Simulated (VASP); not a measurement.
# As (P6_3/mmc) in VASP: single point with LDA

Aim: the single point of As with LDA.

Everything below comes from runs of VASP 6.6.1. Logs are shortened: lines on timing, memory, paths and dates and some standing lists are left out, and cuts for length are marked.

## 1. The cell of the first run

The structure is hexagonal, space group P6_3/mmc (No. 194). The conventional cell has a = 4.002 Å, b = 4.002 Å, c = 6.578 Å, α = 90.00°, β = 90.00°, γ = 120.00°. Within 5.3 Å of As (site symmetry -6m2) lie 12 As at 4.00 to 4.02 Å.

## 2. Single point, LDA

The input, INCAR:

```
PREC = Accurate ; ENCUT = 500
EDIFF = 1E-6 ; ISMEAR = -1
SIGMA = 0.1 ; LREAL = F
LASPH = T ; NELM = 120
ALGO = Normal ; ISIF = 2
LWAVE = F ; LCHARG = F
NBANDS = 12 ; GGA_COMPAT = F
```

The input, KPOINTS:

```
Automatic mesh
0
Gamma
  6 6 3
```

The input, POSCAR:

```
As
1.0
    4.0023940000      0.0000000000      0.0000000000
   -2.0011970000      3.4661750000      0.0000000000
    0.0000000000      0.0000000000      6.5778050000
As
2
Direct
    0.3333333333      0.6666666667      0.3753170000
    0.6666666667      0.3333333333      0.8753170000
```

Potentials or basis: VASP PAW LDA potentials, release 64 (As).

Command:

```
$ cat potpaw_LDA.64/As/POTCAR > POTCAR
$ mpirun -np 1 vasp_std > vasp.out
```

OUTCAR:

```text
PREC = Accurate
   ENCUT = 500
   EDIFF = 1E-6
   ISMEAR = -1
   LREAL = F
   LASPH = T
   NELM = 120
   ISIF = 2

 ion  position               nearest neighbor table
   1  0.333  0.667  0.375-
   2  0.667  0.333  0.875-

  LATTYP: Found a hexagonal cell.
 ALAT       =     4.0023940000
 C/A-ratio  =     1.6434676346

  Lattice vectors:

 A1 = (   4.0023940000,   0.0000000000,   0.0000000000)
 A2 = (  -2.0011970000,   3.4661750000,   0.0000000000)
 A3 = (   0.0000000000,   0.0000000000,   6.5778050000)

Analysis of symmetry for initial positions (statically):
=====================================================================
 Subroutine PRICEL returns:
 Original cell was already a primitive cell.

 Routine SETGRP: Setting up the symmetry group for a
 hexagonal supercell.

 Subroutine GETGRP returns: Found 24 space group operations
 (whereof  6 operations were pure point group operations)
 out of a pool of 24 trial point group operations.

The static configuration has the point symmetry C_3v.
 The point group associated with its full space group is D_6h.

Analysis of symmetry for dynamics (positions and initial velocities):
=====================================================================
 Subroutine PRICEL returns:
 Original cell was already a primitive cell.

 Routine SETGRP: Setting up the symmetry group for a
 hexagonal supercell.

 Subroutine GETGRP returns: Found 24 space group operations
 (whereof  6 operations were pure point group operations)
 out of a pool of 24 trial point group operations.

The dynamic configuration has the point symmetry C_3v.
 The point group associated with its full space group is D_6h.

 Subroutine INISYM returns: Found 24 space group operations
 (whereof  6 operations are pure point group operations),
 and found     1 'primitive' translations

----------------------------------------------------------------------------------------

                                     Primitive cell

  volume of cell :      91.2539

  direct lattice vectors                    reciprocal lattice vectors
     4.002394000  0.000000000  0.000000000     0.249850464  0.144251228  0.000000000
    -2.001197000  3.466175000  0.000000000     0.000000000  0.288502456  0.000000000
     0.000000000  0.000000000  6.577805000     0.000000000  0.000000000  0.152026398

  length of vectors
     4.002394000  4.002394104  6.577805000     0.288502463  0.288502456  0.152026398

  position of ions in fractional coordinates (direct lattice)
     0.333333333  0.666666667  0.375317000
     0.666666667  0.333333333  0.875317000

  ion indices of the primitive-cell ions
   primitive index   ion index
                 1           1
                 2           2

----------------------------------------------------------------------------------------

 KPOINTS: Automatic mesh

Automatic generation of k-mesh.
 Grid dimensions read from file:
 generate k-points for:    6    6    3

 Generating k-lattice:

  Cartesian coordinates                     Fractional coordinates (reciprocal lattice)
     0.041641744  0.024041871  0.000000000     0.166666667  0.000000000  0.000000000
     0.000000000  0.048083743  0.000000000     0.000000000  0.166666667  0.000000000
     0.000000000  0.000000000  0.050675466     0.000000000  0.000000000  0.333333333

  Length of vectors
     0.048083744  0.048083743  0.050675466

  Shift w.r.t. Gamma in fractional coordinates (k-lattice)
     0.000000000  0.000000000  0.000000000

 Subroutine IBZKPT returns following result:
 ===========================================

 Found     14 irreducible k-points:

 Following reciprocal coordinates:
            Coordinates               Weight
  0.000000  0.000000  0.000000      1.000000
  0.166667  0.000000  0.000000      6.000000
  0.333333  0.000000  0.000000      6.000000
  0.500000  0.000000  0.000000      3.000000
  0.166667  0.166667  0.000000      6.000000
  0.333333  0.166667  0.000000     12.000000
  0.333333  0.333333  0.000000      2.000000
  0.000000  0.000000  0.333333      2.000000
  0.166667  0.000000  0.333333     12.000000
  0.333333  0.000000  0.333333     12.000000
  0.500000  0.000000  0.333333      6.000000
  0.166667  0.166667  0.333333     12.000000
  0.333333  0.166667  0.333333     24.000000
  0.333333  0.333333  0.333333      4.000000
   k-points           NKPTS =     14   k-points in BZ     NKDIM =     14   number of bands    NBANDS=     12
   number of dos      NEDOS =    301   number of ions     NIONS =      2
   total plane-waves  NPLWV =  43200
   dimension x,y,z NGX =    30 NGY =   30 NGZ =   48
   dimension x,y,z NGXF=    60 NGYF=   60 NGZF=   96
   ions per type =               2
   NGX,Y,Z   is equivalent  to a cutoff of  12.46, 12.46, 12.13 a.u.
   NGXF,Y,Z  is equivalent  to a cutoff of  24.92, 24.92, 24.26 a.u.
 SYSTEM =  unknown system
   PREC   = accura    normal or accurate (medium, high low for compatibility)
   ISTART =      0    job   : 0-new  1-cont  2-samecut
   ICHARG =      2    charge: 1-file 2-atom 10-const
   ISPIN  =      1    spin polarized calculation?
   LNONCOLLINEAR =      F non collinear calculations
   LSORBIT =      F    spin-orbit coupling
   LASPH  =      T    aspherical Exc in radial PAW
   ENCUT  =  500.0 eV  36.75 Ry    6.06 a.u.   7.30  7.30 11.99*2*pi/ulx,y,z
   NELM   =    120;   NELMIN=  2; NELMDL= -5     # of ELM steps
   EDIFF  = 0.1E-05   stopping-criterion for ELM
   LREAL  =      F    real-space projection
   EDIFFG = 0.1E-04   stopping-criterion for IOM
   NSW    =      0    number of steps for IOM
   IBRION =     -1    ionic relax: 0-MD 1-quasi-New 2-CG
   NFREE  =      0    steps in history (QN), initial steepest desc. (CG)
   ISIF   =      2    stress and relaxation
   ISYM   =      2    0-nonsym 1-usesym 2-fastsym
   POTIM  = 0.5000    time-step for ionic-motion
   TEBEG  =    0.0;   TEEND  =   0.0 temperature during run
   PSTRESS=    0.0 pullay stress
   NELECT =      10.0000    total number of electrons
   NUPDOWN=      -1.0000    fix difference up-down
   EMIN   =  10.00;   EMAX   =-10.00  energy-range for DOS
   EFERMI =   0.00;   METHOD = LEGACY
   ISMEAR =    -1;   SIGMA  =   0.10  broadening in eV -4-tet -1-fermi 0-gaus
   EFERMI_NEDOS =   21; number of points for ismear=-14 and -15
   IALGO  =     38    algorithm
   IMIX   =      4    mixing-type and parameters
     AMIX     =   0.40;   BMIX     =  1.00
     AMIX_MAG =   1.60;   BMIX_MAG =  1.00
  volume/ion in A,a.u.               =      45.63       307.91
  Fermi-wavevector in a.u.,A,eV,Ry     =   0.783414  1.480437  8.350395  0.613737
  Thomas-Fermi vector in A             =   1.887337
   LORBIT       =      0    0 simple, 1 ext, 2 COOP (PROOUT), +10 PAW based schemes
   GGA     = CA    functional components
   LHFCALC =     F    Hartree Fock is set to
   AEXX    =    0.0000 exact exchange contribution
   IVDW    =     0    specifies the selected vdW correction
   LEPSILON=     F    determine dielectric tensor
   LRPA    =     F    only Hartree local field effects (RPA)
 non-spin polarized calculation
  energy-cutoff  :      500.00
  volume of cell :       91.25
 maximum number of plane-waves:      2352
 NGX is ok and might be reduce to    30
   NGX = 15   NGY = 15   NGZ = 23

 number of electron      10.0000000 magnetization

 number of electron       9.9999998 magnetization

 Free energy of the ion-electron system (eV)
  ---------------------------------------------------
  ext. energy  EPLUGINS =         0.00000000
  ---------------------------------------------------
  free energy    TOTEN  =        -5.31507583 eV

  energy without entropy =       -5.20286721  energy(sigma->0) =       -5.25897152

 E-fermi :  -0.5992     XC(G=0):  -7.5274

 val. band max:       -0.5998446504   @ k =   0.5000   0.0000   0.3333
 cond. band min:      -0.5529610730   @ k =   0.1667   0.0000   0.0000
 fundamental gap:      0.0468835774
 Fermi energy:        -0.5991876258

 k-point     1 :       0.0000    0.0000    0.0000
  band No.  band energies     occupation
      1     -11.0804      2.00000
      2     -10.2911      2.00000
      3      -2.8611      2.00000
      4       0.4606      0.00005
      5       0.4606      0.00005
      6       0.8636      0.00000
      7       0.8796      0.00000
      8       0.8796      0.00000
      9       4.6001      0.00000
     10       5.6278      0.00000
     11       8.9334      0.00000
     12       8.9788      0.00000

 k-point     2 :       0.1667    0.0000    0.0000
  band No.  band energies     occupation
      1     -10.9231      2.00000
      2     -10.2034      2.00000
      3      -2.6116      2.00000
      4      -0.5530      0.77290
      5      -0.0910      0.01234
      6       0.1768      0.00085
      7       0.7452      0.00000
      8       0.7919      0.00000
      9       5.6456      0.00000
     10       6.4660      0.00000
     11       7.8788      0.00000
     12       8.4962      0.00000

 k-point     3 :       0.3333    0.0000    0.0000
  band No.  band energies     occupation
      1     -10.5433      2.00000
      2     -10.0457      2.00000
      3      -2.0133      2.00000
      4      -1.9324      2.00000
      5      -1.4036      1.99936
      6      -0.2533      0.06102
      7       0.2940      0.00026
      8       0.5599      0.00002
      9       5.7330      0.00000
     10       6.4648      0.00000
     11       6.6308      0.00000
     12       8.7872      0.00000
[... 136 lines left out ...]
 k-point    13 :       0.3333    0.1667    0.3333
  band No.  band energies     occupation
      1     -10.2196      2.00000
      2     -10.0752      2.00000
      3      -2.4491      2.00000
      4      -2.2090      2.00000
      5      -1.0456      1.97723
      6      -0.6002      1.00492
      7      -0.2638      0.06751
      8       0.2853      0.00029
      9       5.7656      0.00000
     10       6.6564      0.00000
     11       7.1439      0.00000
     12       8.0398      0.00000

 k-point    14 :       0.3333    0.3333    0.3333
  band No.  band energies     occupation
      1     -10.0667      2.00000
      2     -10.0667      2.00000
      3      -2.0615      2.00000
      4      -2.0615      2.00000
      5      -1.9197      2.00000
      6      -1.3126      1.99841
      7       0.0584      0.00278
      8       0.0584      0.00278
      9       6.2473      0.00000
     10       6.9476      0.00000
     11       6.9476      0.00000
     12       7.9779      0.00000

------------------------ aborting loop because EDIFF is reached ----------------------------------------

  FORCE on cell =-STRESS in cart. coord.  units (eV):
  Direction    XX          YY          ZZ          XY          YZ          ZX
  --------------------------------------------------------------------------------------
  -------------------------------------------------------------------------------------
  Total       -6.3980989     -6.3980994     -5.9827025     -0.0000000      0.0000000      0.0000000
  in kB     -112.3337391   -112.3337469   -105.0404734     -0.0000000      0.0000000      0.0000000
  external PRESSURE =    -109.9026532 kB  Pullay stress =       0.0000000 kB

 VOLUME and BASIS-vectors are now :
 -----------------------------------------------------------------------------
  energy-cutoff  :      500.00
  volume of cell :       91.25
      direct lattice vectors                 reciprocal lattice vectors
     4.002394000  0.000000000  0.000000000     0.249850464  0.144251228  0.000000000
    -2.001197000  3.466175000  0.000000000     0.000000000  0.288502456  0.000000000
     0.000000000  0.000000000  6.577805000     0.000000000  0.000000000  0.152026398

 POSITION                                       TOTAL-FORCE (eV/Angst)
 -----------------------------------------------------------------------------------
     -0.00000      2.31078      2.46876        -0.000000     -0.000000     -0.000000
      2.00120      1.15539      5.75766         0.000000      0.000000      0.000000
 -----------------------------------------------------------------------------------
    total drift:                                0.000000      0.000000      0.000001

  FREE ENERGIE OF THE ION-ELECTRON SYSTEM (eV)
  ---------------------------------------------------
  free  energy   TOTEN  =        -5.3150758335 eV

  energy  without entropy=       -5.2028672107  energy(sigma->0) =       -5.25897152
```

Wall time 16 s (1 thread of Intel Xeon 8259CL, shared host); peak memory 0.16 GiB.

What came out:

- Free energy: -5.3151 eV
- Pressure: -11.0 GPa
- Band gap on the k mesh: zero (band 5 reaches 0.56 eV, above the bottom of band 6 at -1.31 eV)

Levels at points of the mesh, in eV from the Fermi level:
```tsv
k point	band 2	band 3	band 4	band 5	band 6	band 7	band 8	band 9
(0.00, 0.00, 0.00)	-9.69	-2.26	1.06	1.06	1.46	1.48	1.48	5.20
(0.50, 0.00, 0.00)	-9.42	-2.01	-1.35	-0.71	0.17	0.36	1.04	5.94
```
